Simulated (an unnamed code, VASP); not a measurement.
One calculation of Ta2Ga, two programs

Contents of INCAR:

```
  ALGO = Fast
  EDIFF = 1E-6
  EDIFFG = -0.04
  ENCUT = 600
  GGA = PE
  IBRION = 2
  ISIF = 3
  ISMEAR = 0
  LASPH = True
  LCHARG = False
  LREAL = False
  LWAVE = False
  NELM = 100
  NSW = 90
  PREC = Accurate
  SIGMA = 0.1
```

File KPOINTS:

```
k-points
0
Gamma
  8 8 8
```

The input POSCAR:

```
Ta2Ga
1.0
   -1.7106941537      1.7106941537      4.1965465959
    1.7106941537     -1.7106941537      4.1965465959
    1.7106941537      1.7106941537     -4.1965465959
Ta Ga
2 1
Direct
    0.6650000000      0.6650000000      0.0000000000
    0.3350000000      0.3350000000      0.0000000000
    0.0000000000      0.0000000000      0.0000000000
```

Input for the unnamed code:

```yaml
crystal:
  lattice:
    - [-1.7106941537, 1.7106941537, 4.1965465959]
    - [1.7106941537, -1.7106941537, 4.1965465959]
    - [1.7106941537, 1.7106941537, -4.1965465959]
  atoms:
    - { symbol: Ta, position: [0.665, 0.665, 0.0] }
    - { symbol: Ta, position: [0.335, 0.335, 0.0] }
    - { symbol: Ga, position: [0.0, 0.0, 0.0] }
basis:
  ecutwfc: 420
kpoints:
  mp_grid: { grid: [8, 8, 8] }
hamiltonian:
  xc: pbe
scf:
  occupations: { method: gaussian, width: 0.1 }
  lower_state_search: "off"
output:
  forces: true
  stress: true
  eigenvalues: true
relax:
  adjacent_minimum: "off"
  f_tol: 0.04
  max_steps: 70
  cell: { stress_tol: 0.4 }
```

Alike in both runs: task relaxation of cell and atoms; functional PBE; k mesh 8 × 8 × 8; occupations gaussian, width 0.1 eV; no spin polarisation.

```csv
,VASP,unnamed code
version,VASP 6.6.1,unnamed code
potentials or method,"VASP PAW PBE potentials, release 64 (Ta_pv, Ga_d)","scalar-relativistic, plane waves, PAW"
plane-wave cutoff (eV),600,420
valence electrons in the cell,35,39
```

The unnamed code gave:

```
gap on the k mesh at the Fermi level, each at its own relaxed structure (eV)  : none
relaxed volume (Å³/atom)                                                      : 17.30
relaxed length of the cell vector where the two differ most in proportion (Å) : 5.024
```

Task: Which values does VASP return?

Result: gap on the k mesh at the Fermi level, each at its own relaxed structure (eV): none; relaxed volume (Å³/atom): 17.31; relaxed length of the cell vector where the two differ most in proportion (Å): 5.023.

A gap of «none» marks a metal or a gap that the smearing closes. VASP's potentials hold 35 valence electrons a cell and the unnamed code's 39, so a difference there can come from the potentials and not from the codes.

Neither program's run includes spin-orbit coupling.

How long it took:

|  | unnamed code | VASP |
| --- | --- | --- |
| wall time | 21 s | not given |
| run on | 1 thread | 1 core |
| processor | Arm Neoverse V1 | Intel Xeon Platinum 8559C (Emerald Rapids) |
| launch command | `dft run input.yaml --threads 1 --pin off --max-ram 2560MiB --backend cpu --events-out ev --progress --plain --runs-dir out` | `mpirun -np 1 vasp_std > vasp.out` |

Each time is that of a single run on a host shared with other jobs, which can slow it. The unnamed code's time covers its whole relaxation, of 5 steps. The unnamed code was a development build.
